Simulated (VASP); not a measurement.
# MoS2 (Cm) in VASP: notebook

Runs on MoS2. Level: PBE+D3(BJ). Tasks: single point.

All numbers are computed with VASP 6.6.1; they aren't measurements. Logs are shortened: lines on timing, memory, paths and dates and some standing lists are left out, and cuts for length are marked.

### 1 The cell of the first run

The structure is monoclinic, space group Cm (No. 8). Conventional cell: a = 5.461 Å, b = 3.153 Å, c = 6.267 Å, α = 90.00°, β = 106.89°, γ = 90.00°. Within 3.0 Å of Mo (site symmetry m) lie 6 S at 2.25 to 2.51 Å. Within 3.0 Å of S (site symmetry m) lie 3 Mo at 2.25 to 2.38 Å. Within 3.2 Å of S (site symmetry m) lie 3 Mo at 2.38 to 2.51 Å and 7 S at 3.13 to 3.15 Å.

### 2 Single point, PBE+D3(BJ)

Input file INCAR:

```
PREC = Accurate ; ENCUT = 520
EDIFF = 1E-7 ; ISMEAR = 0
SIGMA = 0.05 ; LREAL = False
LASPH = True ; NELM = 80
ALGO = Normal ; ISIF = 2
LWAVE = False ; LCHARG = False
GGA = PE ; IVDW = 12
NBANDS = 20
```

Input file KPOINTS:

```
Automatic mesh
0
Gamma
  12 12 12
```

Input file POSCAR:

```
MoS2
1.0
    1.5764743791      0.9101779071      5.9965349799
   -1.5764743791      0.9101779071      5.9965349799
    0.0000000000     -1.8203558143      5.9965349799
Mo S
1 2
Direct
   -0.0153914510     -0.0153914510      0.0471291952
    0.7535591261      0.7535591261      0.7535591261
    0.5797236023      0.5797236023      0.5797236023
```

Potentials or basis: VASP PAW PBE potentials, release 64 (Mo_sv, S).

The run is started by

```sh
> cat potpaw_PBE.64/Mo_sv/POTCAR potpaw_PBE.64/S/POTCAR > POTCAR
> mpirun -np 1 vasp_std > vasp.out
```

OUTCAR:

```text
PREC = Accurate
   ENCUT = 520
   EDIFF = 1E-7
   ISMEAR = 0
   LREAL = False
   LASPH = True
   NELM = 80
   ISIF = 2
   GGA = PE
   IVDW = 12
 IVDW          = 12

 ion  position               nearest neighbor table
   1  0.985  0.985  0.047-   2 2.25   3 2.38   2 2.38   2 2.38   3 2.51   3 2.51
   2  0.754  0.754  0.754-   1 2.25   1 2.38   1 2.38
   3  0.580  0.580  0.580-   1 2.38   1 2.51   1 2.51

  LATTYP: Found a trigonal (rhomboedric) cell.
 ALAT       =     6.2667477256
 COS(alpha) =     0.8734333150

  Lattice vectors:

 A1 = (   1.5764743791,   0.9101779071,   5.9965349799)
 A2 = (  -1.5764743791,   0.9101779071,   5.9965349799)
 A3 = (   0.0000000000,  -1.8203558143,   5.9965349799)

Analysis of symmetry for initial positions (statically):
=====================================================================
 Subroutine PRICEL returns:
 Original cell was already a primitive cell.

 Routine SETGRP: Setting up the symmetry group for a
 trigonal (rhombohedral) supercell.

 Subroutine GETGRP returns: Found  2 space group operations
 (whereof  2 operations were pure point group operations)
 out of a pool of 12 trial point group operations.

The static configuration has the point symmetry C_1h.

Analysis of symmetry for dynamics (positions and initial velocities):
=====================================================================
 Subroutine PRICEL returns:
 Original cell was already a primitive cell.

 Routine SETGRP: Setting up the symmetry group for a
 trigonal (rhombohedral) supercell.

 Subroutine GETGRP returns: Found  2 space group operations
 (whereof  2 operations were pure point group operations)
 out of a pool of 12 trial point group operations.

The dynamic configuration has the point symmetry C_1h.

 Subroutine INISYM returns: Found  2 space group operations
 (whereof  2 operations are pure point group operations),
 and found     1 'primitive' translations

----------------------------------------------------------------------------------------

                                     Primitive cell

  volume of cell :      51.6256

  direct lattice vectors                    reciprocal lattice vectors
     1.576474379  0.910177907  5.996534980     0.317163416  0.183114384  0.055587658
    -1.576474379  0.910177907  5.996534980    -0.317163416  0.183114384  0.055587658
     0.000000000 -1.820355814  5.996534980     0.000000000 -0.366228768  0.055587658

  length of vectors
     6.266747726  6.266747726  6.266747726     0.370423404  0.370423404  0.370423404

  position of ions in fractional coordinates (direct lattice)
     0.984608549  0.984608549  0.047129195
     0.753559126  0.753559126  0.753559126
     0.579723602  0.579723602  0.579723602

  ion indices of the primitive-cell ions
   primitive index   ion index
                 1           1
                 2           2
                 3           3

----------------------------------------------------------------------------------------

 KPOINTS: Automatic mesh

Automatic generation of k-mesh.
 Grid dimensions read from file:
 generate k-points for:   12   12   12

 Generating k-lattice:

  Cartesian coordinates                     Fractional coordinates (reciprocal lattice)
     0.026430285  0.015259532  0.004632305     0.083333333 -0.000000000 -0.000000000
    -0.026430285  0.015259532  0.004632305    -0.000000000  0.083333333 -0.000000000
     0.000000000 -0.030519064  0.004632305     0.000000000  0.000000000  0.083333333

  Length of vectors
     0.030868617  0.030868617  0.030868617

  Shift w.r.t. Gamma in fractional coordinates (k-lattice)
     0.000000000  0.000000000  0.000000000

 Subroutine IBZKPT returns following result:
 ===========================================

 Found    476 irreducible k-points:

 Following reciprocal coordinates:
            Coordinates               Weight
  0.000000  0.000000  0.000000      1.000000
  0.083333 -0.000000  0.000000      4.000000
 -0.000000 -0.000000  0.083333      2.000000
  0.166667  0.000000  0.000000      4.000000
  0.000000  0.000000  0.166667      2.000000
  0.250000 -0.000000  0.000000      4.000000
[... 16 lines left out ...]
 -0.333333  0.000000 -0.083333      4.000000
  0.083333  0.000000  0.333333      4.000000
 [... further k-points ...]
   k-points           NKPTS =    476   k-points in BZ     NKDIM =    476   number of bands    NBANDS=     20
   number of dos      NEDOS =    301   number of ions     NIONS =      3
   total plane-waves  NPLWV = 110592
   dimension x,y,z NGX =    48 NGY =   48 NGZ =   48
   dimension x,y,z NGXF=    96 NGYF=   96 NGZF=   96
   ions per type =               1   2
   NGX,Y,Z   is equivalent  to a cutoff of  12.73, 12.73, 12.73 a.u.
   NGXF,Y,Z  is equivalent  to a cutoff of  25.47, 25.47, 25.47 a.u.
 SYSTEM =  unknown system
   PREC   = accura    normal or accurate (medium, high low for compatibility)
   ISTART =      0    job   : 0-new  1-cont  2-samecut
   ICHARG =      2    charge: 1-file 2-atom 10-const
   ISPIN  =      1    spin polarized calculation?
   LNONCOLLINEAR =      F non collinear calculations
   LSORBIT =      F    spin-orbit coupling
   LASPH  =      T    aspherical Exc in radial PAW
   ENCUT  =  520.0 eV  38.22 Ry    6.18 a.u.  11.65 11.65 11.65*2*pi/ulx,y,z
   NELM   =     80;   NELMIN=  2; NELMDL= -5     # of ELM steps
   EDIFF  = 0.1E-06   stopping-criterion for ELM
   LREAL  =      F    real-space projection
   EDIFFG = 0.1E-05   stopping-criterion for IOM
   NSW    =      0    number of steps for IOM
   IBRION =     -1    ionic relax: 0-MD 1-quasi-New 2-CG
   NFREE  =      0    steps in history (QN), initial steepest desc. (CG)
   ISIF   =      2    stress and relaxation
   ISYM   =      2    0-nonsym 1-usesym 2-fastsym
   POTIM  = 0.5000    time-step for ionic-motion
   TEBEG  =    0.0;   TEEND  =   0.0 temperature during run
   PSTRESS=    0.0 pullay stress
   NELECT =      26.0000    total number of electrons
   NUPDOWN=      -1.0000    fix difference up-down
   EMIN   =  10.00;   EMAX   =-10.00  energy-range for DOS
   EFERMI =   0.00;   METHOD = LEGACY
   ISMEAR =     0;   SIGMA  =   0.05  broadening in eV -4-tet -1-fermi 0-gaus
   EFERMI_NEDOS =   21; number of points for ismear=-14 and -15
   IALGO  =     38    algorithm
   IMIX   =      4    mixing-type and parameters
     AMIX     =   0.40;   BMIX     =  1.00
     AMIX_MAG =   1.60;   BMIX_MAG =  1.00
  volume/ion in A,a.u.               =      17.21       116.13
  Fermi-wavevector in a.u.,A,eV,Ry     =   1.302500  2.461368 23.082362  1.696506
  Thomas-Fermi vector in A             =   2.433564
   LORBIT       =      0    0 simple, 1 ext, 2 COOP (PROOUT), +10 PAW based schemes
   GGA     = PE    functional components
   LHFCALC =     F    Hartree Fock is set to
   AEXX    =    0.0000 exact exchange contribution
   IVDW    =    12    specifies the selected vdW correction
   LEPSILON=     F    determine dielectric tensor
   LRPA    =     F    only Hartree local field effects (RPA)
 non-spin polarized calculation
 Gauss-broadening in eV      SIGMA  =   0.05
  energy-cutoff  :      520.00
  volume of cell :       51.63
 maximum number of plane-waves:      1408
   NGX = 23   NGY = 23   NGZ = 23

 number of electron      25.9999999 magnetization

 Free energy of the ion-electron system (eV)
  ---------------------------------------------------
  ext. energy  EPLUGINS =         0.00000000
  ---------------------------------------------------
  free energy    TOTEN  =       -21.48598232 eV

  energy without entropy =      -21.48598232  energy(sigma->0) =      -21.48598232

 E-fermi :   8.3852     XC(G=0): -11.0542

 val. band max:        8.1505949350   @ k =   0.5000   0.5000   0.5000
 cond. band min:       8.6739738618   @ k =  -0.1667   0.1667   0.0000
 fundamental gap:      0.5233789268
 Fermi energy:         8.3851831413

 k-point     1 :       0.0000    0.0000    0.0000
  band No.  band energies     occupation
      1     -53.5072      2.00000
      2     -27.6893      2.00000
      3     -27.4524      2.00000
      4     -27.4208      2.00000
      5      -7.1148      2.00000
      6      -5.3037      2.00000
[... 12 lines left out ...]
     19      16.0778      0.00000
     20      17.0103      0.00000

 k-point     2 :       0.0833   -0.0000    0.0000
  band No.  band energies     occupation
      1     -53.5044      2.00000
      2     -27.6840      2.00000
      3     -27.4683      2.00000
      4     -27.4394      2.00000
      5      -7.0073      2.00000
      6      -5.2675      2.00000
[... 12 lines left out ...]
     19      16.4937      0.00000
     20      16.9827      0.00000

 k-point     3 :      -0.0000   -0.0000    0.0833
  band No.  band energies     occupation
      1     -53.5043      2.00000
      2     -27.6837      2.00000
      3     -27.4813      2.00000
      4     -27.4273      2.00000
      5      -7.0027      2.00000
      6      -5.2769      2.00000
[... 12 lines left out ...]
     19      16.6067      0.00000
     20      17.1135      0.00000

 k-point     4 :       0.1667    0.0000    0.0000
  band No.  band energies     occupation
      1     -53.4966      2.00000
      2     -27.6696      2.00000
      3     -27.5361      2.00000
      4     -27.4648      2.00000
      5      -6.7010      2.00000
      6      -5.1633      2.00000
[... 12 lines left out ...]
     19      16.7255      0.00000
     20      17.1677      0.00000

 k-point     5 :       0.0000    0.0000    0.1667
  band No.  band energies     occupation
      1     -53.4964      2.00000
      2     -27.6688      2.00000
      3     -27.5593      2.00000
      4     -27.4451      2.00000
      5      -6.6828      2.00000
      6      -5.1999      2.00000
[... 12 lines left out ...]
     19      16.9167      0.00000
     20      17.4528      0.00000

 k-point     6 :       0.2500   -0.0000    0.0000
  band No.  band energies     occupation
      1     -53.4860      2.00000
      2     -27.6555      2.00000
      3     -27.6312      2.00000
      4     -27.4898      2.00000
      5      -6.2462      2.00000
      6      -5.0050      2.00000
[... 12 lines left out ...]
     19      16.3265      0.00000
     20      17.0953      0.00000

 k-point     7 :       0.0000    0.0000    0.2500
  band No.  band energies     occupation
      1     -53.4856      2.00000
      2     -27.6742      2.00000
      3     -27.6384      2.00000
      4     -27.4693      2.00000
      5      -6.2066      2.00000
      6      -5.0828      2.00000
[... 12 lines left out ...]
     19      16.2684      0.00000
     20      17.2119      0.00000
[... 277 lines left out ...]
 k-point    20 :      -0.2500    0.0000   -0.0833
  band No.  band energies     occupation
      1     -53.4900      2.00000
      2     -27.6577      2.00000
      3     -27.5842      2.00000
      4     -27.4951      2.00000
      5      -6.4091      2.00000
      6      -5.0758      2.00000
[... 12 lines left out ...]
     19      16.7304      0.00000
     20      17.2575      0.00000

 k-point    21 :       0.0833   -0.0000    0.2500
  band No.  band energies     occupation
      1     -53.4896      2.00000
      2     -27.6588      2.00000
      3     -27.6157      2.00000
      4     -27.4672      2.00000
      5      -6.3775      2.00000
      6      -5.1412      2.00000
[... 12 lines left out ...]
     19      16.7542      0.00000
     20      17.4887      0.00000

 k-point    22 :       0.3333    0.0833    0.0000
  band No.  band energies     occupation
      1     -53.4791      2.00000
      2     -27.7041      2.00000
      3     -27.6324      2.00000
      4     -27.5082      2.00000
      5      -5.9052      2.00000
      6      -4.9384      2.00000
[... 12 lines left out ...]
     19      16.3871      0.00000
     20      16.4860      0.00000

 k-point    23 :      -0.3333    0.0000   -0.0833
  band No.  band energies     occupation
      1     -53.4793      2.00000
      2     -27.6866      2.00000
      3     -27.6348      2.00000
      4     -27.5207      2.00000
      5      -5.9212      2.00000
      6      -4.8981      2.00000
[... 12 lines left out ...]
     19      16.3425      0.00000
     20      16.5110      0.00000

 k-point    24 :       0.0833    0.0000    0.3333
  band No.  band energies     occupation
      1     -53.4788      2.00000
      2     -27.7253      2.00000
      3     -27.6297      2.00000
      4     -27.4944      2.00000
      5      -5.8685      2.00000
      6      -5.0055      2.00000
[... 12 lines left out ...]
     19      16.3734      0.00000
     20      16.4324      0.00000

 [... further k-points ...]

------------------------ aborting loop because EDIFF is reached ----------------------------------------

 Edisp (eV)   -1.32111

 E8    (eV) :    -0.5329

  FORCE on cell =-STRESS in cart. coord.  units (eV):
  Direction    XX          YY          ZZ          XY          YZ          ZX
  --------------------------------------------------------------------------------------
  -------------------------------------------------------------------------------------
  Total      -0.32558     1.30975     0.63940     0.00000    -0.61551     0.00000
  in kB     -10.10435    40.64755    19.84347     0.00000   -19.10204     0.00000
  external pressure =       16.80 kB  Pullay stress =        0.00 kB

 VOLUME and BASIS-vectors are now :
 -----------------------------------------------------------------------------
  energy-cutoff  :      520.00
  volume of cell :       51.63
      direct lattice vectors                 reciprocal lattice vectors
     1.576474379  0.910177907  5.996534980     0.317163416  0.183114384  0.055587658
    -1.576474379  0.910177907  5.996534980    -0.317163416  0.183114384  0.055587658
     0.000000000 -1.820355814  5.996534980     0.000000000 -0.366228768  0.055587658

 POSITION                                       TOTAL-FORCE (eV/Angst)
 -----------------------------------------------------------------------------------
      0.00000      1.70655     12.09109         0.000000      2.392999     -2.980854
      0.00000     -0.00000     13.55623         0.000000     -1.473914      1.820172
      0.00000     -0.00000     10.42900         0.000000     -0.919085      1.160682
 -----------------------------------------------------------------------------------
    total drift:                                0.000000      0.000061      0.000079

  FREE ENERGIE OF THE ION-ELECTRON SYSTEM (eV)
  ---------------------------------------------------
  free  energy   TOTEN  =       -22.8070973017 eV

  energy  without entropy=      -22.8070973017  energy(sigma->0) =      -22.80709730
```

Wall time 11 min (1 thread of Intel Xeon 6975P-C (Granite Rapids), shared host); peak memory 0.66 GiB.

What came out:

```yaml
Free_energy: -22.8071 eV
Pressure: 1.7 GPa
Largest_force: 3.823 eV/Å
Band_gap_on_the_k_mesh: 0.52 eV (least direct gap 1.40 eV)
Dispersion_energy_per_atom: -0.440 eV
```

Forces on the atoms (eV/Å):
```
Mo   0.000  2.393 -2.981
S    0.000 -1.474  1.820
S    0.000 -0.919  1.161
```

Stress tensor (GPa, compression positive):
```
-1.01  0.00  0.00
 0.00  4.06 -1.91
 0.00 -1.91  1.98
```

Caveat: the cell differs from its parent crystal (all Mo atoms moved +0.150 Å, as atom 1 towards its neighbour atom 2 (S) at 2.399 Å); the stress differs along the axes, from -1 to 4 GPa; forces of over 1 eV/Å act on the atoms, so gaps and moduli don't describe the material at rest.

### 3 Single point, PBE+D3(BJ)

Input file INCAR:

```
SYSTEM = MoS2
ALGO     = Normal         ! electronic algorithm
EDIFF    = 1E-7           ! SCF threshold, eV
ENCUT    = 520            ! plane-wave cutoff, eV
GGA      = PE             ! functional
ISIF     = 2              ! what is computed and relaxed
ISMEAR   = 0              ! smearing method
IVDW     = 12             ! dispersion correction
LASPH    = .True.         ! aspherical terms in the spheres
LCHARG   = .True.         ! write CHGCAR
LELF     = .True.         ! ELF
LREAL    = .False.        ! projectors in reciprocal space
LVHAR    = .True.       
LWAVE    = .False.        ! write WAVECAR
NBANDS   = 20             ! bands
NELM     = 80             ! most SCF steps
PREC     = Accurate       ! precision mode
SIGMA    = 0.05           ! smearing width, eV
```

Input file KPOINTS:

```
k-points
0
Gamma
  12 12 12
  0 0 0
```

Edit POSCAR of step 2 so:

```diff
@@ -8,3 +8,3 @@
 Direct
-   -0.0153914510     -0.0153914510      0.0471291952
+    0.0077216328      0.0077216328     -0.0235386903
     0.7535591261      0.7535591261      0.7535591261
```

Potentials or basis: VASP PAW PBE potentials, release 64 (Mo_sv, S).

The run is started by

```sh
> cat potpaw_PBE.64/Mo_sv/POTCAR potpaw_PBE.64/S/POTCAR > POTCAR
> mpirun -np 1 vasp_std > vasp.out
```

It took 11 min on 1 thread of Intel Xeon 6975P-C (Granite Rapids), shared host; peak memory 0.65 GiB.

The run converged. Its results:

```yaml
Free_energy: -23.0178 eV
Pressure: 0.3 GPa
Largest_force: 1.870 eV/Å
Band_gap_on_the_k_mesh: 0.73 eV (least direct gap 1.73 eV)
Dispersion_energy_per_atom: -0.440 eV
```

Forces on the atoms (eV/Å):
```
Mo   0.000 -1.145  1.479
S    0.000  0.516 -0.679
S    0.000  0.629 -0.800
```

Stress tensor (GPa, compression positive):
```
 1.52  0.00  0.00
 0.00 -0.94 -0.38
 0.00 -0.38  0.36
```

Levels at points of the mesh, in eV from the valence-band top:
```csv
k point,band 10,band 11,band 12,band 13,band 14,band 15,band 16,band 17
"(0.00, 0.00, 0.00)",-2.51,-2.02,-1.49,-0.96,1.65,2.11,2.35,2.47
"(0.50, 0.00, 0.00)",-4.00,-2.50,-1.78,-1.38,1.55,1.92,3.08,3.68
"(0.00, 0.00, 0.50)",-4.17,-2.34,-1.63,-1.43,1.63,1.91,3.30,3.32
"(0.50, 0.50, 0.00)",-4.07,-3.00,-1.91,-1.31,1.56,2.14,2.69,3.92
"(0.50, 0.00, 0.50)",-3.90,-3.14,-1.92,-1.39,1.49,2.13,2.86,3.87
"(0.50, 0.50, 0.50)",-3.41,-2.46,-1.96,0.00,1.73,1.95,2.31,2.48
```

Caveat: the cell differs from its parent crystal (all Mo atoms moved -0.075 Å, as atom 1 towards its neighbour atom 2 (S) at 2.399 Å); forces of over 1 eV/Å act on the atoms, so gaps and moduli don't describe the material at rest.
